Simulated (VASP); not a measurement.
## Li2ICl: single point with PBE

Crystal: Li2ICl.

```xyz
4
Lattice="1.9541 1.1282 6.3246 -1.9541 1.1282 6.3246 0.0000 -2.2564 6.3246" Properties=species:S:1:pos:R:3 pbc="T T T"
Cl    1.9541    1.1282    6.3246
I     0.0000    0.0000    9.4868
Li    0.0000    0.0000    4.9359
Li    0.0000    0.0000   14.0378
```

| Quantity | Value |
| --- | --- |
| Program | VASP 6.6.1 |
| Task | single point |
| Functional | PBE |
| Potentials or basis | VASP PAW PBE potentials, release 64 (Cl, I, Li_sv) |
| Cutoff | 520 eV |
| k mesh | 6 × 6 × 6 |
| Occupations | gaussian, width 0.01 eV |
| Spin | no spin polarisation |
| Dipole correction | no |
| Further INCAR settings | ALGO = Normal; EDIFF = 1e-06; NBANDS = 18 |

```yaml
Largest_force: 0.034 eV/Å
Band_gap_on_the_k_mesh: 3.46 eV
```

Forces on the atoms (eV/Å):
```
Cl   0.000  0.000  0.000
I    0.000  0.000  0.000
Li   0.000  0.000  0.034
Li   0.000  0.000 -0.034
```

Levels at points of the mesh, in eV from the valence-band top:
| k point | band 8 | band 9 | band 10 | band 11 | band 12 | band 13 |
| --- | --- | --- | --- | --- | --- | --- |
| (0.00, 0.00, 0.00) | -1.24 | 0.00 | 0.00 | 3.46 | 5.11 | 6.43 |
| (0.50, 0.00, 0.00) | -3.02 | -2.07 | -0.99 | 4.91 | 5.59 | 6.16 |
| (0.50, 0.50, 0.00) | -2.58 | -1.26 | -0.83 | 4.15 | 4.66 | 5.39 |
| (0.50, 0.50, 0.50) | -2.59 | -0.03 | -0.03 | 4.33 | 5.57 | 7.46 |

Wall time 2.4 min on 1 thread of Intel(R) Xeon(R) Processor (Emerald Rapids), on a shared host, peak memory 0.35 GiB.

Caveat: spin-orbit coupling is left out, which moves the levels of the heavy elements. A k mesh can miss the band edges.
